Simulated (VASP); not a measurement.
AlN: vibrations by perturbation theory with LDA

AlN:

```
CELL_PARAMETERS angstrom
2.97217 0.00000 0.00000
-1.48608 2.57397 0.00000
0.00000 0.00000 4.68503
ATOMIC_POSITIONS crystal
Al 0.33333 0.66667 0.99919
Al 0.66667 0.33333 0.49919
N 0.33333 0.66667 0.38581
N 0.66667 0.33333 0.88581
```

```json
{"Program": "VASP 6.6.1", "Task": "vibrations by perturbation theory", "Functional": "LDA", "Potentials or basis": "VASP PAW LDA potentials, release 64 (Al, N)", "Cutoff": "520 eV", "k mesh": "12 × 12 × 6", "Occupations": "gaussian, width 0.01 eV", "Spin": "no spin polarisation", "Dipole correction": "no", "Further INCAR settings": "ALGO = Normal; EDIFF = 1e-08; NBANDS = 16; IBRION = 8; NSW = 1"}
```

- Electronic dielectric tensor (diagonal): 4.20, 4.20, 4.46
- Born charges (mean of the diagonal): Al +2.55; N -2.55 e
- Highest phonon frequency at Γ, LO-TO splitting left out: 850 cm⁻¹

Phonon frequencies in cm⁻¹ (negative: imaginary):
```
              q point                                frequencies
(0.000, 0.000, 0.000)  0 0 0 239 239 609 734 827 827 830 830 850
```

Electronic dielectric tensor:
```
4.20 0.00 0.00
0.00 4.20 0.00
0.00 0.00 4.46
```

Born effective charge tensors (e):
atom 1, Al
```
2.49 0.00 0.00
0.00 2.49 0.00
0.00 0.00 2.68
```
atom 2, Al
```
2.49 0.00 0.00
0.00 2.49 0.00
0.00 0.00 2.68
```
atom 3, N
```
-2.49  0.00  0.00
 0.00 -2.49  0.00
 0.00  0.00 -2.68
```
atom 4, N
```
-2.49  0.00  0.00
 0.00 -2.49  0.00
 0.00  0.00 -2.68
```

Wall time 15 min on 1 thread of AMD EPYC 7R13 Processor (Zen 3), with other jobs on the host, peak memory 0.57 GiB.

Caveat: the cell stands under pressure or tension, which shifts response properties.
